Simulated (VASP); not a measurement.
Input of a VASP 6.6.1 run:

Contents of INCAR:

```
PREC = Accurate
ENCUT = 520
EDIFF = 1E-7
ISMEAR = 0
SIGMA = 0.1
LREAL = False
LASPH = True
NELM = 60
ALGO = Fast
ISIF = 2
LWAVE = False
LCHARG = False
GGA = PS
NBANDS = 28
```

File KPOINTS:

```
regular mesh
0
Gamma
  8 8 8
```

POSCAR

```
Sr
1.0
   -4.0972916985      4.0972916985      3.6314596690
    4.0972916985     -4.0972916985      3.6314596690
    4.0972916985      4.0972916985     -3.6314596690
Sr
4
Direct
    0.1594483589      0.6594483589      0.8188967078
    0.8405516411      0.3405516411      0.1811032922
    0.6594483589      0.8405516411      0.5000000000
    0.3405516411      0.1594483589      0.5000000000
```

Potentials or basis: VASP PAW PBE potentials, release 64 (Sr_sv).

Command:

```sh
$ cat potpaw_PBE.64/Sr_sv/POTCAR > POTCAR
$ mpirun -np 1 vasp_std > vasp.out
```

Q: Predict the band gap on the k mesh.

A: Zero (bands 20 and 21 overlap by 0.56 eV).

Q: Predict the pressure.

A: -0.5 GPa.

Q: Predict the largest force.

A: 0.377 eV/Å.

Forces on the atoms (eV/Å):
```
Sr   0.266  0.266  0.000
Sr  -0.266 -0.266  0.000
Sr  -0.266  0.266  0.000
Sr   0.266 -0.266  0.000
```

Caveat: the cell differs from its parent crystal (strained); the PAW data sets were made with another functional, which shifts forces and pressure a little.

Time and hardware: the PBEsol single point behind this (4 atoms in its input) needed 11 min (wall time) on one MPI rank of Intel Xeon 6975P-C (Granite Rapids). The host was shared with other jobs, which can slow a run.
